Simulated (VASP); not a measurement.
Runs of VASP 6.6.1 on Sr. The structure is that of space group P6_3/mmc (No. 194), or close to it. The cells are those of the table. This isn't the form of Sr at room conditions, which is fcc.

| task | cell | k mesh | cutoff (eV) | gap on the mesh (eV) | pressure (GPa) |
| --- | --- | --- | --- | --- | --- |
| single point | a = 4.154, b = 4.154, c = 6.808 Å, angles 90.0, 90.0, 120.0°, 2 atoms | 10 × 10 × 5 | 520 | none | 1.1 |
| single point | a = 4.328, b = 4.328, c = 7.092 Å, angles 90.0, 90.0, 120.0°, 2 atoms | 10 × 10 × 5 | 520 | none | -0.4 |
| relaxation of cell and atoms | relaxed from a = 4.303, b = 4.303, c = 7.026 Å, angles 90.0, 90.0, 120.0°, 2 atoms | 9 × 9 × 5 | 600 | none | 0.0 |
| single point | a = 4.272, b = 4.272, c = 6.999 Å, angles 90.0, 90.0, 120.0°, 2 atoms | 14 × 14 × 8 | 520 | none | 0.0 |
| single point | a = 4.272, b = 4.272, c = 6.999 Å, angles 90.0, 90.0, 120.0°, 2 atoms | 10 × 10 × 5 | 520 | none | 0.0 |
| single point | a = 4.272, b = 4.272, c = 6.999 Å, angles 90.0, 90.0, 120.0°, 2 atoms | 9 × 9 × 5 | 520 | none | 0.0 |
| single point | a = 4.436, b = 4.436, c = 7.269 Å, angles 90.0, 90.0, 120.0°, 2 atoms | 10 × 10 × 5 | 520 | none | -1.1 |
| single point | a = 4.214, b = 4.214, c = 6.905 Å, angles 90.0, 90.0, 120.0°, 2 atoms | 10 × 10 × 5 | 520 | none | (b) |
| single point | a = 4.383, b = 4.383, c = 7.181 Å, angles 90.0, 90.0, 120.0°, 2 atoms | 10 × 10 × 5 | 520 | none | -0.8 |
| single point | a = 4.093, b = 4.093, c = 6.707 Å, angles 90.0, 90.0, 120.0°, 2 atoms | 10 × 10 × 5 | 520 | none | (a) |

Alike in all rows: level PBE; potentials or basis VASP PAW PBE potentials, release 64 (Sr_sv); no spin polarisation; smearing fermi-dirac 0.1 eV.

Fill in the values left out.

(a) 1.8; (b) 0.5.

A k mesh can miss the band edges, and the runs leave out spin-orbit coupling on Sr.

A gap of «none» marks levels without a gap at the run's occupations.

Wall time of the runs with 2 atoms in the input: PBE single point (9 runs), 26 to 77 s each; PBE cell relaxation, 94 s. They ran on one MPI rank of AMD EPYC 9R45 (Zen 5). Launch command: `mpirun -np 1 vasp_std > vasp.out`. Each time covers all that its run computed. The hosts were shared, so the times are rough.
